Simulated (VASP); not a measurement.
Mg, 1 atom in the cell. The structure is tetragonal, space group I4/mmm (No. 139). Conventional cell: a = 3.110 Å, b = 3.110 Å, c = 4.489 Å, α = 90.00°, β = 90.00°, γ = 90.00°. Within 4.1 Å of Mg (site symmetry 4/mmm) lie 12 Mg at 3.11 to 3.14 Å.  This cell differs from its parent crystal: equal xx and yy strain of -2 %.

* Program: VASP 6.6.1
* Task: single point
* Functional: LDA
* Potentials or basis: VASP PAW LDA potentials, release 64 (Mg)
* Cutoff: 600 eV
* k mesh: 16 × 16 × 16
* Occupations: fermi-dirac, width 0.03 eV
* Spin: no spin polarisation
* Dipole correction: no
* Further INCAR settings: ALGO = Normal; EDIFF = 1e-06; NBANDS = 7

Potentials or basis: VASP PAW LDA potentials, release 64 (Mg).

Command:

```console
$ cat potpaw_LDA.64/Mg/POTCAR > POTCAR
$ mpirun -np 1 vasp_std > vasp.out
```

Hardware: 1 thread of Intel Xeon 8481C, with other jobs on the host.

Problem. How long does it take, and how much memory?

Solution. It took 50 s on 1 thread of Intel Xeon 8481C (shared host), peak memory 0.19 GiB. Counts: scf iterations 9, k points 349.
